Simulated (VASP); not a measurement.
Ga2AsP: single point with PBE

Ga2AsP:

```
CELL_PARAMETERS angstrom
3.91839 0.00000 0.00000
-1.95919 3.39343 0.00000
0.00000 0.00000 6.45881
ATOMIC_POSITIONS crystal
P 0.66667 0.33333 0.99987
As 0.33333 0.66667 0.49884
Ga 0.66667 0.33333 0.63292
Ga 0.33333 0.66667 0.11837
```

* Program: VASP 6.6.1
* Task: single point
* Functional: PBE
* Potentials or basis: VASP PAW PBE potentials, release 64 (P, As, Ga_d)
* Cutoff: 500 eV
* k mesh: 6 × 6 × 4
* Occupations: gaussian, width 0.01 eV
* Spin: no spin polarisation

| Quantity | Value |
| --- | --- |
| Pressure | 2.7 GPa |
| Largest force | 0.068 eV/Å |
| Band gap on the k mesh | 0.88 eV |

Forces in eV/Å, atoms in the order of the input:
```
P    0.000  0.000  0.014
As   0.000  0.000 -0.026
Ga   0.000  0.000  0.068
Ga   0.000  0.000 -0.056
```

Levels at points of the mesh, in eV from the valence-band top:
| k point | band 14 | band 15 | band 16 | band 17 | band 18 | band 19 | band 20 | band 21 | band 22 | band 23 |
| --- | --- | --- | --- | --- | --- | --- | --- | --- | --- | --- |
| (0.00, 0.00, 0.00) | -1.41 | -1.41 | -0.29 | 0.00 | 0.00 | 0.88 | 1.09 | 3.44 | 3.44 | 3.89 |
| (0.50, 0.00, 0.00) | -5.84 | -4.25 | -2.86 | -2.54 | -1.26 | 1.31 | 2.51 | 3.71 | 4.49 | 5.62 |
| (0.00, 0.50, 0.00) | -5.84 | -4.25 | -2.86 | -2.54 | -1.26 | 1.31 | 2.51 | 3.71 | 4.49 | 5.62 |
| (0.50, 0.50, 0.00) | -5.84 | -4.25 | -2.86 | -2.54 | -1.26 | 1.31 | 2.51 | 3.71 | 4.49 | 5.62 |
| (0.00, 0.00, 0.50) | -4.10 | -1.11 | -1.11 | -0.47 | -0.47 | 1.45 | 1.94 | 4.03 | 4.03 | 4.51 |
| (0.50, 0.00, 0.50) | -6.73 | -2.42 | -2.42 | -2.15 | -1.95 | 1.27 | 1.49 | 2.73 | 3.07 | 6.61 |
| (0.00, 0.50, 0.50) | -6.73 | -2.42 | -2.42 | -2.15 | -1.95 | 1.27 | 1.49 | 2.73 | 3.07 | 6.61 |
| (0.50, 0.50, 0.50) | -6.73 | -2.42 | -2.42 | -2.15 | -1.95 | 1.27 | 1.49 | 2.73 | 3.07 | 6.61 |

Run time: 2.2 min on 1 thread of Intel Xeon 8481C (shared host), peak memory 0.3 GiB.

A k mesh can miss the band edges.
